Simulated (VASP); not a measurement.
# ZnAu (Pmma) in VASP: single point with PBEsol

Aim: the single point of ZnAu with PBEsol.

Program: VASP 6.6.1. These are calculated values, not measurements. Logs are shortened: lines on timing, memory, paths and dates and some standing lists are left out, and cuts for length are marked.

### Step 1. The cell of the first run

It takes space group Pmma (No. 51, orthorhombic). Conventional cell: a = 4.449 Å, b = 3.092 Å, c = 4.450 Å, α = 90.00°, β = 90.00°, γ = 90.00°. Within 3.6 Å of Zn (site symmetry mm2) lie 8 Au at 2.71 Å and 6 Zn at 3.09 to 3.16 Å. Au (site symmetry mm2) has 8 Zn at 2.71 Å and 6 Au at 3.09 to 3.15 Å within 3.6 Å.

### Step 2. Single point, PBEsol

Input file INCAR:

```
PREC = Accurate
ENCUT = 520
EDIFF = 1E-6
ISMEAR = 0
SIGMA = 0.1
LREAL = False
LASPH = True
NELM = 100
ALGO = Fast
ISIF = 2
LWAVE = False
LCHARG = False
GGA = PS
NBANDS = 31
```

Input file KPOINTS:

```
regular mesh
0
Gamma
  10 14 10
```

Input file POSCAR:

```
ZnAu
1.0
    4.4491792085      0.0000000000      0.0000000000
    0.0000000000      3.0922756489      0.0000000000
    0.0000000000      0.0000000000      4.4500790297
Zn Au
2 2
Direct
    0.2500000000      0.0000000000      0.2513930745
    0.7500000000      0.0000000000      0.7486069255
    0.2500000000      0.5000000000      0.7512559429
    0.7500000000      0.5000000000      0.2487440571
```

Potentials or basis: VASP PAW PBE potentials, release 64 (Zn, Au).

Launch:

```bash
cat potpaw_PBE.64/Zn/POTCAR potpaw_PBE.64/Au/POTCAR > POTCAR
mpirun -np 1 vasp_std > vasp.out
```

OUTCAR:

```text
PREC = Accurate
   ENCUT = 520
   EDIFF = 1E-6
   ISMEAR = 0
   LREAL = False
   LASPH = True
   NELM = 100
   ISIF = 2
   GGA = PS

 ion  position               nearest neighbor table
   1  0.250  0.000  0.251-   3 2.71   3 2.71   4 2.71   4 2.71   4 2.71   4 2.71   3 2.71   3 2.71

   2  0.750  0.000  0.749-   4 2.71   4 2.71   3 2.71   3 2.71   3 2.71   3 2.71   4 2.71   4 2.71

   3  0.250  0.500  0.751-   1 2.71   1 2.71   2 2.71   2 2.71   2 2.71   2 2.71   1 2.71   1 2.71
                             4 3.14   4 3.14   4 3.15   4 3.15
   4  0.750  0.500  0.249-   2 2.71   2 2.71   1 2.71   1 2.71   1 2.71   1 2.71   2 2.71   2 2.71
                             3 3.14   3 3.14   3 3.15   3 3.15

  LATTYP: Found a simple orthorhombic cell.
 ALAT       =     3.0922756489
 B/A-ratio  =     1.4388042056
 C/A-ratio  =     1.4390951956

  Lattice vectors:

 A1 = (   0.0000000000,  -3.0922756489,   0.0000000000)
 A2 = (   4.4491792085,   0.0000000000,   0.0000000000)
 A3 = (   0.0000000000,   0.0000000000,   4.4500790297)

Analysis of symmetry for initial positions (statically):
=====================================================================
 Subroutine PRICEL returns:
 Original cell was already a primitive cell.

 Routine SETGRP: Setting up the symmetry group for a
 simple orthorhombic supercell.

 Subroutine GETGRP returns: Found  8 space group operations
 (whereof  4 operations were pure point group operations)
 out of a pool of  8 trial point group operations.

The static configuration has the point symmetry C_2h.
 The point group associated with its full space group is D_2h.

Analysis of symmetry for dynamics (positions and initial velocities):
=====================================================================
 Subroutine PRICEL returns:
 Original cell was already a primitive cell.

 Routine SETGRP: Setting up the symmetry group for a
 simple orthorhombic supercell.

 Subroutine GETGRP returns: Found  8 space group operations
 (whereof  4 operations were pure point group operations)
 out of a pool of  8 trial point group operations.

The dynamic configuration has the point symmetry C_2h.
 The point group associated with its full space group is D_2h.

 Subroutine INISYM returns: Found  8 space group operations
 (whereof  4 operations are pure point group operations),
 and found     1 'primitive' translations

----------------------------------------------------------------------------------------

                                     Primitive cell

  volume of cell :      61.2246

  direct lattice vectors                    reciprocal lattice vectors
     4.449179209  0.000000000  0.000000000     0.224760558  0.000000000  0.000000000
     0.000000000  3.092275649  0.000000000     0.000000000  0.323386436  0.000000000
     0.000000000  0.000000000  4.450079030     0.000000000  0.000000000  0.224715110

  length of vectors
     4.449179209  3.092275649  4.450079030     0.224760558  0.323386436  0.224715110

  position of ions in fractional coordinates (direct lattice)
     0.250000000  0.000000000  0.251393075
     0.750000000  0.000000000  0.748606925
     0.250000000  0.500000000  0.751255943
     0.750000000  0.500000000  0.248744057

  ion indices of the primitive-cell ions
   primitive index   ion index
                 1           1
                 2           2
                 3           3
                 4           4

----------------------------------------------------------------------------------------

 KPOINTS: regular mesh

Automatic generation of k-mesh.
 Grid dimensions read from file:
 generate k-points for:   10   14   10

 Generating k-lattice:

  Cartesian coordinates                     Fractional coordinates (reciprocal lattice)
     0.022476056  0.000000000  0.000000000     0.100000000  0.000000000  0.000000000
     0.000000000  0.023099031  0.000000000     0.000000000  0.071428571  0.000000000
     0.000000000  0.000000000  0.022471511     0.000000000  0.000000000  0.100000000

  Length of vectors
     0.022476056  0.023099031  0.022471511

  Shift w.r.t. Gamma in fractional coordinates (k-lattice)
     0.000000000  0.000000000  0.000000000

 Subroutine IBZKPT returns following result:
 ===========================================

 Found    288 irreducible k-points:

 Following reciprocal coordinates:
            Coordinates               Weight
  0.000000  0.000000  0.000000      1.000000
  0.100000  0.000000  0.000000      2.000000
  0.200000  0.000000  0.000000      2.000000
  0.300000  0.000000  0.000000      2.000000
  0.400000  0.000000  0.000000      2.000000
  0.500000  0.000000  0.000000      1.000000
[... 16 lines left out ...]
  0.400000  0.214286  0.000000      4.000000
  0.500000  0.214286  0.000000      2.000000
 [... further k-points ...]
   k-points           NKPTS =    288   k-points in BZ     NKDIM =    288   number of bands    NBANDS=     31
   number of dos      NEDOS =    301   number of ions     NIONS =      4
   total plane-waves  NPLWV =  31104
   dimension x,y,z NGX =    36 NGY =   24 NGZ =   36
   dimension x,y,z NGXF=    72 NGYF=   48 NGZF=   72
   ions per type =               2   2
   NGX,Y,Z   is equivalent  to a cutoff of  13.45, 12.90, 13.45 a.u.
   NGXF,Y,Z  is equivalent  to a cutoff of  26.90, 25.81, 26.90 a.u.
 SYSTEM =  unknown system
   PREC   = accura    normal or accurate (medium, high low for compatibility)
   ISTART =      0    job   : 0-new  1-cont  2-samecut
   ICHARG =      2    charge: 1-file 2-atom 10-const
   ISPIN  =      1    spin polarized calculation?
   LNONCOLLINEAR =      F non collinear calculations
   LSORBIT =      F    spin-orbit coupling
   LASPH  =      T    aspherical Exc in radial PAW
   ENCUT  =  520.0 eV  38.22 Ry    6.18 a.u.   8.27  5.75  8.27*2*pi/ulx,y,z
   NELM   =    100;   NELMIN=  2; NELMDL= -5     # of ELM steps
   EDIFF  = 0.1E-05   stopping-criterion for ELM
   LREAL  =      F    real-space projection
   EDIFFG = 0.1E-04   stopping-criterion for IOM
   NSW    =      0    number of steps for IOM
   IBRION =     -1    ionic relax: 0-MD 1-quasi-New 2-CG
   NFREE  =      0    steps in history (QN), initial steepest desc. (CG)
   ISIF   =      2    stress and relaxation
   ISYM   =      2    0-nonsym 1-usesym 2-fastsym
   POTIM  = 0.5000    time-step for ionic-motion
   TEBEG  =    0.0;   TEEND  =   0.0 temperature during run
   PSTRESS=    0.0 pullay stress
   NELECT =      46.0000    total number of electrons
   NUPDOWN=      -1.0000    fix difference up-down
   EMIN   =  10.00;   EMAX   =-10.00  energy-range for DOS
   EFERMI =   0.00;   METHOD = LEGACY
   ISMEAR =     0;   SIGMA  =   0.10  broadening in eV -4-tet -1-fermi 0-gaus
   EFERMI_NEDOS =   21; number of points for ismear=-14 and -15
   IALGO  =     68    algorithm
   IMIX   =      4    mixing-type and parameters
     AMIX     =   0.40;   BMIX     =  1.00
     AMIX_MAG =   1.60;   BMIX_MAG =  1.00
  volume/ion in A,a.u.               =      15.31       103.29
  Fermi-wavevector in a.u.,A,eV,Ry     =   1.488283  2.812447 30.136715  2.214986
  Thomas-Fermi vector in A             =   2.601337
   LORBIT       =      0    0 simple, 1 ext, 2 COOP (PROOUT), +10 PAW based schemes
   GGA     = PS    functional components
   LHFCALC =     F    Hartree Fock is set to
   AEXX    =    0.0000 exact exchange contribution
   IVDW    =     0    specifies the selected vdW correction
   LEPSILON=     F    determine dielectric tensor
   LRPA    =     F    only Hartree local field effects (RPA)
 non-spin polarized calculation
 RMM-DIIS sequential band-by-band and
 Gauss-broadening in eV      SIGMA  =   0.10
  energy-cutoff  :      520.00
  volume of cell :       61.22
 maximum number of plane-waves:      1676
 NGX is ok and might be reduce to    36
   NGX = 17   NGY = 11   NGZ = 17

 number of electron      46.0000002 magnetization

 Free energy of the ion-electron system (eV)
  ---------------------------------------------------
  ext. energy  EPLUGINS =         0.00000000
  ---------------------------------------------------
  free energy    TOTEN  =       -11.91077581 eV

  energy without entropy =      -11.90673562  energy(sigma->0) =      -11.90875572

 E-fermi :   7.1503     XC(G=0): -12.6379

 val. band max:        7.1475650872   @ k =   0.0000   0.2857   0.0000
 cond. band min:       7.1550755700   @ k =   0.2000   0.5000   0.3000
 fundamental gap:      0.0075104828
 Fermi energy:         7.1503380574

 k-point     1 :       0.0000    0.0000    0.0000
  band No.  band energies     occupation
      1      -3.6980      2.00000
      2      -1.2645      2.00000
      3      -1.2304      2.00000
      4      -1.0601      2.00000
      5      -1.0568      2.00000
      6      -0.6397      2.00000
[... 23 lines left out ...]
     30      17.8647      0.00000
     31      19.2792      0.00000

 k-point     2 :       0.1000    0.0000    0.0000
  band No.  band energies     occupation
      1      -3.6087      2.00000
      2      -1.2512      2.00000
      3      -1.1943      2.00000
      4      -1.0349      2.00000
      5      -1.0334      2.00000
      6      -0.6302      2.00000
[... 23 lines left out ...]
     30      17.9008      0.00000
     31      19.5174      0.00000

 k-point     3 :       0.2000    0.0000    0.0000
  band No.  band energies     occupation
      1      -3.3453      2.00000
      2      -1.2380      2.00000
      3      -1.0833      2.00000
      4      -0.9745      2.00000
      5      -0.9552      2.00000
      6      -0.6042      2.00000
[... 23 lines left out ...]
     30      17.8970      0.00000
     31      19.6978      0.00000

 k-point     4 :       0.3000    0.0000    0.0000
  band No.  band energies     occupation
      1      -2.9235      2.00000
      2      -1.2618      2.00000
      3      -0.9391      2.00000
      4      -0.8920      2.00000
      5      -0.8321      2.00000
      6      -0.5642      2.00000
[... 635 lines left out ...]
     30      17.4421      0.00000
     31      18.3615      0.00000

 k-point    23 :       0.4000    0.2143    0.0000
  band No.  band energies     occupation
      1      -1.6872      2.00000
      2      -0.8924      2.00000
      3      -0.6059      2.00000
      4      -0.5882      2.00000
      5      -0.5755      2.00000
      6      -0.5482      2.00000
[... 23 lines left out ...]
     30      18.1246      0.00000
     31      18.9038      0.00000

 k-point    24 :       0.5000    0.2143    0.0000
  band No.  band energies     occupation
      1      -1.1775      2.00000
      2      -1.1775      2.00000
      3      -0.5312      2.00000
      4      -0.5312      2.00000
      5      -0.5046      2.00000
      6      -0.5046      2.00000
[... 23 lines left out ...]
     30      17.3086      0.00000
     31      19.0194      0.00000

 [... further k-points ...]
[... 5 lines left out ...]
  --------------------------------------------------------------------------------------
  -------------------------------------------------------------------------------------
  Total        0.0729363      0.0734656      0.0637410      0.0000000      0.0000000      0.0000000
  in kB        1.9086588      1.9225098      1.6680293      0.0000000      0.0000000      0.0000000
  external PRESSURE =       1.8330660 kB  Pullay stress =       0.0000000 kB

 VOLUME and BASIS-vectors are now :
 -----------------------------------------------------------------------------
  energy-cutoff  :      520.00
  volume of cell :       61.22
      direct lattice vectors                 reciprocal lattice vectors
     4.449179209  0.000000000  0.000000000     0.224760558  0.000000000  0.000000000
     0.000000000  3.092275649  0.000000000     0.000000000  0.323386436  0.000000000
     0.000000000  0.000000000  4.450079030     0.000000000  0.000000000  0.224715110

 POSITION                                       TOTAL-FORCE (eV/Angst)
 -----------------------------------------------------------------------------------
      1.11229      0.00000      1.11872        -0.000000      0.000000     -0.001642
      3.33688      0.00000      3.33136         0.000000      0.000000      0.001642
      1.11229      1.54614      3.34315         0.000000     -0.000000      0.000662
      3.33688      1.54614      1.10693         0.000000      0.000000     -0.000662
 -----------------------------------------------------------------------------------
    total drift:                                0.000000      0.000000      0.000000

  FREE ENERGIE OF THE ION-ELECTRON SYSTEM (eV)
  ---------------------------------------------------
  free  energy   TOTEN  =       -11.9107758104 eV

  energy  without entropy=      -11.9067356225  energy(sigma->0) =      -11.90875572
```

Run time: 11 min. Hardware: 1 thread of Oxide Virtual Turin-like, shared host; peak memory 0.51 GiB.

Results:

| Property | Result |
| --- | --- |
| Free energy | -11.9108 eV |
| Pressure | 0.2 GPa |
| Band gap on the k mesh | zero (band 23 reaches 9.78 eV, above the bottom of band 24 at 4.68 eV) |

Caveat: the PAW data sets were made with another functional, which shifts forces and pressure a little; spin-orbit coupling is left out, which moves the levels of the heavy elements.
